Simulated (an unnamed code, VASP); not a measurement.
Given: the input of a run of the unnamed code on Mg3Sb2.

input.yaml

```yaml
crystal:
  lattice:
    - [4.5200734898, 0.0, 0.0]
    - [-2.2600367449, 3.9144984691, 0.0]
    - [0.0, 0.0, 7.1460961066]
  atoms:
    - { symbol: Sb, position: [0.6666666667, 0.3333333333, 0.765] }
    - { symbol: Sb, position: [0.3333333333, 0.6666666667, 0.235] }
    - { symbol: Mg, position: [0.0, 0.0, 0.0] }
    - { symbol: Mg, position: [0.6666666667, 0.3333333333, 0.37] }
    - { symbol: Mg, position: [0.3333333333, 0.6666666667, 0.63] }
kpoints:
  mp_grid: { grid: [7, 7, 4] }
scf:
  occupations: { method: fermi_dirac, width: 0.05 }
hamiltonian:
  xc: pbesol
  pseudopotentials: { kind: all_electron, lapw: { basis_error: 0.001 } }
output:
  forces: true
  stress: true
  eigenvalues: true
```

Potentials or basis: all-electron LAPW, scalar-relativistic.

Run with:

```bash
$ dft run input.yaml --threads 4 --pin off --max-ram 12288MiB --backend cpu --events-out ev --progress --plain --runs-dir out
```

Task: Set up the same calculation for VASP 6.6.1. Potentials there: VASP PAW PBE potentials, release 64 (Sb, Mg).

Result: As run (the cutoff follows the program's own potentials):

INCAR

```
SYSTEM = Mg3Sb2
  PREC = Accurate
  ENCUT = 600
  EDIFF = 1E-6
  ISMEAR = -1
  SIGMA = 0.05
  LREAL = .FALSE.
  LASPH = .TRUE.
  NELM = 120
  ALGO = Normal
  ISIF = 2
  LWAVE = .FALSE.
  LCHARG = .FALSE.
  GGA = PS
  NBANDS = 16
  GGA_COMPAT = .FALSE.
```

Contents of KPOINTS:

```
Automatic mesh
0
G
  7 7 4
  0 0 0
```

File POSCAR:

```
Mg3Sb2
1.0
    4.5200734898      0.0000000000      0.0000000000
   -2.2600367449      3.9144984691      0.0000000000
    0.0000000000      0.0000000000      7.1460961066
Sb Mg
2 3
Direct
    0.6666666667      0.3333333333      0.7650000000
    0.3333333333      0.6666666667      0.2350000000
    0.0000000000      0.0000000000      0.0000000000
    0.6666666667      0.3333333333      0.3700000000
    0.3333333333      0.6666666667      0.6300000000
```

Potentials or basis: VASP PAW PBE potentials, release 64 (Sb, Mg).

Command:

```bash
$ cat potpaw_PBE.64/Sb/POTCAR potpaw_PBE.64/Mg/POTCAR > POTCAR
$ mpirun -np 1 vasp_std > vasp.out
```

Both were run:

|  | VASP | unnamed code | unnamed code less VASP |
| --- | --- | --- | --- |
| gap on the k mesh at the Fermi level (eV) | 0.38 | 0.41 | +0.024 |
| least direct gap on the mesh (eV) | 1.34 | 1.33 | -0.009 |
| pressure (GPa) | 1.6 | 1.5 | -0.17 |
| traceless stress, the component that is largest in VASP (GPa) | 0.45 | 0.45 | -0.008 |
| rms of the force components (eV/Å) | 0.237 | 0.227 | -0.0103 |

VASP's potentials were made for PBE, not for PBEsol. Atom by atom the forces differ by 0.011 eV/Å (rms over components). The unnamed code ran all-electron here, and VASP with PAW potentials.

Spin-orbit coupling is off throughout.

How long it took:

- unnamed code: 7.7 s of wall time on 4 threads of an Arm Neoverse V1, started by `dft run input.yaml --threads 4 --pin off --max-ram 12288MiB --backend cpu --events-out ev --progress --plain --runs-dir out`.

Each time is that of a single run on a shared host, so it is rough. A time includes anything else that the run computed. The unnamed code was a development build.
